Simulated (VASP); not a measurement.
# CsPbBr3: single point with PBEsol

CsPbBr3:

```
Pb Cs Br
1.0
     5.64936    0.00000    0.00000
     0.00000    5.64936    0.00000
     0.00000    0.00000    5.64936
Pb Cs Br
1 1 3
Cartesian
  2.8247 2.8247 2.8247
  0.0000 0.0000 0.0000
  0.0000 2.8247 2.8247
  2.8247 0.0000 2.8247
  2.8247 2.8247 0.0000
```

```
Program             : VASP 6.6.1
Task                : single point
Functional          : PBEsol
Potentials or basis : VASP PAW PBE potentials, release 64 (Pb_d, Cs_sv, Br)
Cutoff              : 500 eV
k mesh              : 5 × 5 × 5
Occupations         : fermi-dirac, width 0.1 eV
Spin                : no spin polarisation
```

* Pressure: 3.2 GPa
* Band gap on the k mesh: 2.36 eV

Levels at points of the mesh, in eV from the valence-band top:
| k point | band 18 | band 19 | band 20 | band 21 | band 22 | band 23 | band 24 | band 25 | band 26 | band 27 |
| --- | --- | --- | --- | --- | --- | --- | --- | --- | --- | --- |
| (0.00, 0.00, 0.00) | -2.17 | -2.17 | -1.99 | -1.99 | -1.99 | 3.13 | 4.03 | 4.03 | 4.83 | 4.83 |

Wall time 57 s on 1 thread of Intel Xeon 8481C, with other jobs on the host, peak memory 0.28 GiB.

Caveat: the cell stands under pressure; the PAW data sets were made with another functional, which shifts forces and pressure a little; spin-orbit coupling is left out, which moves the levels of the heavy elements; an odd mesh through Γ misses points on the zone boundary, where band edges can lie.
